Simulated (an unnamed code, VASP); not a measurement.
Two plane-wave programs on Ga2PtF6

```
Ga Pt F
1.0
     0.00000    3.69011    3.69011
     3.69011    0.00000    3.69011
     3.69011    3.69011    0.00000
Ga Pt F
2 1 6
Direct
  0.75000 0.75000 0.75000
  0.25000 0.25000 0.25000
  0.00000 0.00000 0.00000
  0.50000 0.00000 0.00000
  0.00000 0.50000 0.50000
  0.00000 0.50000 0.00000
  0.50000 0.00000 0.50000
  0.00000 0.00000 0.50000
  0.50000 0.50000 0.00000
```

Change from the starting cell: ordered vacancies on the A sites of perovskite (Fm-3m, No. 225).

Alike in both runs: task relaxation of cell and atoms; functional PBE; k mesh 4 × 4 × 4; occupations gaussian, width 0.1 eV; no spin polarisation.

|  | VASP | unnamed code |
| --- | --- | --- |
| version | VASP 6.6.1 | unnamed code |
| potentials or method | VASP PAW PBE potentials, release 64 (Ga_d, Pt, F), cutoff 600 eV | scalar-relativistic, plane waves, PAW |
| valence electrons in the cell | 78 | 86 |

The unnamed code gave:

- gap on the k mesh at the Fermi level, each at its own relaxed structure (eV): none
- relaxed volume (Å³/atom): 13.75
- relaxed cell length with the largest relative difference (Å): 5.594

Problem. Estimate VASP's values.

Solution. gap on the k mesh at the Fermi level, each at its own relaxed structure (eV): none; relaxed volume (Å³/atom): 13.78; relaxed cell length with the largest relative difference (Å): 5.598.

A gap of «none» marks a metal or a gap that the smearing closes. VASP's potentials hold 78 valence electrons a cell and the unnamed code's 86, so a difference there can come from the potentials and not from the codes.

The k mesh is coarse, so the values compare programs but aren't converged. Spin-orbit coupling is off throughout. Noted on VASP's run: the volume moved by over 15 %.

Cost of the runs:

- unnamed code: 29 s of wall time on 1 thread of an Arm Neoverse V2, started by `dft run input.yaml --threads 1 --pin off --max-ram 2048MiB --backend cpu --events-out ev --progress --plain --runs-dir out`.

Each run was timed once on a host shared with other jobs, which can slow it. The unnamed code's time covers its whole relaxation, of 8 steps. The unnamed code was a development build. These times show the scale of the cost.
